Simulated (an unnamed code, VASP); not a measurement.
Two plane-wave programs on GdN

```
Gd N
1.0
     0.00000    2.63657    2.63657
     2.63657    0.00000    2.63657
     2.63657    2.63657    0.00000
Gd N
1 1
Direct
  0.01517 0.01517 0.98483
  0.25000 0.25000 0.25000
```

Alike in both runs: task single point; functional PBEsol; k mesh 10 × 10 × 10; occupations gaussian, width 0.05 eV; collinear spin.

|  | VASP | unnamed code |
| --- | --- | --- |
| version | VASP 6.6.1 | unnamed code |
| potentials or method | VASP PAW PBE potentials, release 64 (Gd, N) | scalar-relativistic, plane waves, PAW |
| plane-wave cutoff (eV) | 520 | 420 |
| valence electrons in the cell | 23 | 23 |

|  | VASP | unnamed code | unnamed code less VASP |
| --- | --- | --- | --- |
| gap on the k mesh at the Fermi level (eV) | 1.06 | 1.05 | -0.010 |
| least direct gap on the mesh (eV) | 1.78 | 1.78 | -0.002 |
| pressure (GPa) | 0.5 | 0.2 | -0.26 |
| traceless stress, the component that is largest in VASP (GPa) | 2.41 | 2.31 | -0.099 |
| rms of the force components (eV/Å) | 0.385 | 0.378 | -0.0076 |
| net moment per atom (μB) | 3.50 | 3.50 | 0.000 |
| size of the moment on the site where the two differ most (μB) | 6.79 | 6.76 | -0.035 |

VASP's potentials were made for PBE, not for PBEsol. Site moments also hang on the region over which each program counts them. Atom by atom the forces differ by 0.008 eV/Å (rms over components).

Spin-orbit coupling is off throughout.
